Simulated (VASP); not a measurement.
# Ca2B3 (R-3m) in VASP: a series of runs

The runs below take Ca2B3 through single point, relaxation of cell and atoms, with PBE.

Program: VASP 6.6.1. These are calculated values, not measurements. Logs are shortened: lines on timing, memory, paths and dates and some standing lists are left out, and cuts for length are marked.

## Step 1: The cell of the first run

Symmetry: R-3m, No. 166, trigonal system. The conventional cell has a = 3.270 Å, b = 3.270 Å, c = 24.178 Å, α = 90.00°, β = 90.00°, γ = 120.00°. Within 3.6 Å of Ca (site symmetry 3m) lie 9 B at 2.72 to 2.80 Å and 6 Ca at 3.27 Å. Within 3.6 Å of B (site symmetry -3m) lie 6 Ca at 2.72 Å and 6 B at 3.27 Å. Within 2.5 Å of B (site symmetry 3m) lie 3 B at 1.89 Å.

## Step 2: Single point, PBE

The input, INCAR:

```
ALGO     = Normal         # electronic algorithm
EDIFF    = 1E-6           # SCF threshold, eV
ENCUT    = 520            # plane-wave cutoff, eV
GGA      = PE             # functional
ISIF     = 2              # what is computed and relaxed
ISMEAR   = 0              # smearing method
LASPH    = True           # aspherical terms in the spheres
LCHARG   = False          # write CHGCAR
LREAL    = False          # projectors in reciprocal space
LWAVE    = False          # write WAVECAR
NBANDS   = 22             # bands
NELM     = 100            # most SCF steps
PREC     = Accurate       # precision mode
SIGMA    = 0.1            # smearing width, eV
```

The input, KPOINTS:

```
k-points
0
Gamma
  6 6 6
```

The input, POSCAR:

```
Ca2B3
1.0
    1.6349004426      0.9439102106      8.0592430962
   -1.6349004426      0.9439102106      8.0592430962
    0.0000000000     -1.8878204213      8.0592430962
Ca B
2 3
Direct
    0.4144915108      0.4144915108      0.4144915108
    0.5855084892      0.5855084892      0.5855084892
    0.0000000000      0.0000000000      0.0000000000
    0.1665027726      0.1665027726      0.1665027726
    0.8334972274      0.8334972274      0.8334972274
```

Potentials or basis: VASP PAW PBE potentials, release 64 (Ca_sv, B).

Started as:

```sh
> cat potpaw_PBE.64/Ca_sv/POTCAR potpaw_PBE.64/B/POTCAR > POTCAR
> mpirun -np 1 vasp_std > vasp.out
```

OUTCAR:

```text
EDIFF = 1E-6
   ENCUT = 520
   GGA = PE
   ISIF = 2
   ISMEAR = 0
   LASPH = True
   LREAL = False
   NELM = 100
   PREC = Accurate

 ion  position               nearest neighbor table
   1  0.414  0.414  0.414-
   2  0.586  0.586  0.586-
   3  0.000  0.000  0.000-
   4  0.167  0.167  0.167-   5 1.89   5 1.89   5 1.89
   5  0.833  0.833  0.833-   4 1.89   4 1.89   4 1.89

  LATTYP: Found a trigonal (rhomboedric) cell.
 ALAT       =     8.2773948333
 COS(alpha) =     0.9219765275

  Lattice vectors:

 A1 = (   1.6349004426,   0.9439102106,   8.0592430962)
 A2 = (  -1.6349004426,   0.9439102106,   8.0592430962)
 A3 = (   0.0000000000,  -1.8878204213,   8.0592430962)

Analysis of symmetry for initial positions (statically):
=====================================================================
 Subroutine PRICEL returns:
 Original cell was already a primitive cell.

 Routine SETGRP: Setting up the symmetry group for a
 trigonal (rhombohedral) supercell.

 Subroutine GETGRP returns: Found 12 space group operations
 (whereof 12 operations were pure point group operations)
 out of a pool of 12 trial point group operations.

The static configuration has the point symmetry D_3d.

Analysis of symmetry for dynamics (positions and initial velocities):
=====================================================================
 Subroutine PRICEL returns:
 Original cell was already a primitive cell.

 Routine SETGRP: Setting up the symmetry group for a
 trigonal (rhombohedral) supercell.

 Subroutine GETGRP returns: Found 12 space group operations
 (whereof 12 operations were pure point group operations)
 out of a pool of 12 trial point group operations.

The dynamic configuration has the point symmetry D_3d.

 Subroutine INISYM returns: Found 12 space group operations
 (whereof 12 operations are pure point group operations),
 and found     1 'primitive' translations

----------------------------------------------------------------------------------------

                                     Primitive cell

  volume of cell :      74.6221

  direct lattice vectors                    reciprocal lattice vectors
     1.634900443  0.943910211  8.059243096     0.305829020  0.176570467  0.041360377
    -1.634900443  0.943910211  8.059243096    -0.305829020  0.176570467  0.041360377
[... 84 lines left out ...]
   ICHARG =      2    charge: 1-file 2-atom 10-const
   ISPIN  =      1    spin polarized calculation?
   LNONCOLLINEAR =      F non collinear calculations
   LSORBIT =      F    spin-orbit coupling
   LASPH  =      T    aspherical Exc in radial PAW
   ENCUT  =  520.0 eV  38.22 Ry    6.18 a.u.  15.39 15.39 15.39*2*pi/ulx,y,z
   NELM   =    100;   NELMIN=  2; NELMDL= -5     # of ELM steps
   EDIFF  = 0.1E-05   stopping-criterion for ELM
   LREAL  =      F    real-space projection
   EDIFFG = 0.1E-04   stopping-criterion for IOM
   NSW    =      0    number of steps for IOM
   IBRION =     -1    ionic relax: 0-MD 1-quasi-New 2-CG
   NFREE  =      0    steps in history (QN), initial steepest desc. (CG)
   ISIF   =      2    stress and relaxation
   ISYM   =      2    0-nonsym 1-usesym 2-fastsym
   POTIM  = 0.5000    time-step for ionic-motion
   TEBEG  =    0.0;   TEEND  =   0.0 temperature during run
   PSTRESS=    0.0 pullay stress
   NELECT =      29.0000    total number of electrons
   NUPDOWN=      -1.0000    fix difference up-down
   EMIN   =  10.00;   EMAX   =-10.00  energy-range for DOS
   EFERMI =   0.00;   METHOD = LEGACY
   ISMEAR =     0;   SIGMA  =   0.10  broadening in eV -4-tet -1-fermi 0-gaus
   EFERMI_NEDOS =   21; number of points for ismear=-14 and -15
   IALGO  =     38    algorithm
   IMIX   =      4    mixing-type and parameters
     AMIX     =   0.40;   BMIX     =  1.00
     AMIX_MAG =   1.60;   BMIX_MAG =  1.00
  volume/ion in A,a.u.               =      14.92       100.71
  Fermi-wavevector in a.u.,A,eV,Ry     =   1.194680  2.257618 19.419062  1.427261
  Thomas-Fermi vector in A             =   2.330664
   LORBIT       =      0    0 simple, 1 ext, 2 COOP (PROOUT), +10 PAW based schemes
   GGA     = PE    functional components
   LHFCALC =     F    Hartree Fock is set to
   AEXX    =    0.0000 exact exchange contribution
   IVDW    =     0    specifies the selected vdW correction
   LEPSILON=     F    determine dielectric tensor
   LRPA    =     F    only Hartree local field effects (RPA)
 non-spin polarized calculation
 Gauss-broadening in eV      SIGMA  =   0.10
  energy-cutoff  :      520.00
  volume of cell :       74.62
 maximum number of plane-waves:      2032
 NGX is ok and might be reduce to    64

 number of electron      28.9999999 magnetization

 Free energy of the ion-electron system (eV)
  ---------------------------------------------------
  ext. energy  EPLUGINS =         0.00000000
  ---------------------------------------------------
  free energy    TOTEN  =       -22.21208233 eV

  energy without entropy =      -22.19137831  energy(sigma->0) =      -22.20173032

 E-fermi :   3.5801     XC(G=0): -10.1881

 val. band max:        3.5738532725   @ k =   0.3333   0.3333   0.1667
 cond. band min:       3.7884172204   @ k =   0.5000   0.0000  -0.0000
 fundamental gap:      0.2145639479
 Fermi energy:         3.5801367915

 k-point     1 :       0.0000    0.0000    0.0000
  band No.  band energies     occupation
      1     -36.0334      2.00000
      2     -36.0293      2.00000
      3     -17.1463      2.00000
      4     -17.0314      2.00000
      5     -16.8366      2.00000
      6     -16.8366      2.00000
[... 589 lines left out ...]
     21       8.8599      0.00000
     22      10.1731      0.00000

 [... further k-points ...]
[... 5 lines left out ...]
  --------------------------------------------------------------------------------------
  -------------------------------------------------------------------------------------
  Total        0.0499670      0.0499670      0.1498231      0.0000000     -0.0000000      0.0000000
  in kB        1.0728178      1.0728178      3.2167843      0.0000000     -0.0000000      0.0000000
  external PRESSURE =       1.7874733 kB  Pullay stress =       0.0000000 kB

 VOLUME and BASIS-vectors are now :
 -----------------------------------------------------------------------------
  energy-cutoff  :      520.00
  volume of cell :       74.62
      direct lattice vectors                 reciprocal lattice vectors
     1.634900443  0.943910211  8.059243096     0.305829020  0.176570467  0.041360377
    -1.634900443  0.943910211  8.059243096    -0.305829020  0.176570467  0.041360377
     0.000000000 -1.887820421  8.059243096     0.000000000 -0.353140934  0.041360377

 POSITION                                       TOTAL-FORCE (eV/Angst)
 -----------------------------------------------------------------------------------
      0.00000     -0.00000     10.02146         0.000000      0.000000     -0.021669
      0.00000     -0.00000     14.15627         0.000000     -0.000000      0.021669
      0.00000      0.00000      0.00000         0.000000      0.000000      0.000000
      0.00000     -0.00000      4.02566         0.000000      0.000000     -0.017223
      0.00000     -0.00000     20.15207         0.000000     -0.000000      0.017223
 -----------------------------------------------------------------------------------
    total drift:                                0.000000      0.000000     -0.000000

  FREE ENERGIE OF THE ION-ELECTRON SYSTEM (eV)
  ---------------------------------------------------
  free  energy   TOTEN  =       -22.2120823269 eV

  energy  without entropy=      -22.1913783149  energy(sigma->0) =      -22.20173032
```

OSZICAR:

```text
N       E                     dE             d eps       ncg     rms          rms(c)
DAV:   1     0.225202845050E+03    0.22520E+03   -0.14087E+04  1408   0.125E+03
DAV:   2    -0.896606831562E+01   -0.23417E+03   -0.22818E+03  1564   0.352E+02
DAV:   3    -0.228872225416E+02   -0.13921E+02   -0.13682E+02  2460   0.701E+01
DAV:   4    -0.235376488206E+02   -0.65043E+00   -0.64817E+00  2022   0.136E+01
DAV:   5    -0.235618817390E+02   -0.24233E-01   -0.24226E-01  2128   0.202E+00    0.638E+00
DAV:   6    -0.224525425403E+02    0.11093E+01   -0.43116E+00  1748   0.750E+00    0.366E+00
DAV:   7    -0.222695251856E+02    0.18302E+00   -0.70976E-01  1826   0.459E+00    0.212E+00
DAV:   8    -0.222472799654E+02    0.22245E-01   -0.26325E-01  1872   0.256E+00    0.859E-01
DAV:   9    -0.222125400850E+02    0.34740E-01   -0.76387E-02  1784   0.151E+00    0.391E-01
DAV:  10    -0.222119219303E+02    0.61815E-03   -0.61585E-03  1852   0.520E-01    0.773E-02
DAV:  11    -0.222120914160E+02   -0.16949E-03   -0.16176E-03  2018   0.230E-01    0.504E-02
DAV:  12    -0.222120812116E+02    0.10204E-04   -0.19651E-04  1974   0.837E-02    0.264E-02
DAV:  13    -0.222120925847E+02   -0.11373E-04   -0.65465E-05  2020   0.528E-02    0.197E-02
DAV:  14    -0.222120829353E+02    0.96493E-05   -0.25414E-05  1706   0.247E-02    0.936E-03
DAV:  15    -0.222120823269E+02    0.60848E-06   -0.79438E-06  1562   0.152E-02
   1 F= -.22212082E+02 E0= -.22201730E+02  d E =-.207040E-01
```

Wall time 5.1 min (1 thread of Intel Xeon 6975P-C (Granite Rapids), shared host); peak memory 0.53 GiB.

What came out:

* Free energy: -22.2121 eV
* Pressure: 0.2 GPa
* Largest force: 0.022 eV/Å
* Band gap on the k mesh: zero (an odd number of electrons rules out a gap without spin polarisation)

Forces in eV/Å, atoms in the order of the input:
```
Ca   0.000  0.000 -0.022
Ca   0.000  0.000  0.022
B    0.000  0.000  0.000
B    0.000  0.000 -0.017
B    0.000  0.000  0.017
```

Stress tensor (GPa, compression positive):
```
0.11 0.00 0.00
0.00 0.11 0.00
0.00 0.00 0.32
```

Caveat: the k points lie up to 0.37 Å⁻¹ apart, too coarse for converged energies and pressures of a metal; an odd number of electrons without spin polarisation forces a metal; a magnetic or distorted state may lie lower.

(Continued in part 2 of 2.)

The gap in the log of VASP goes by the Fermi energy; the results here count the filled bands.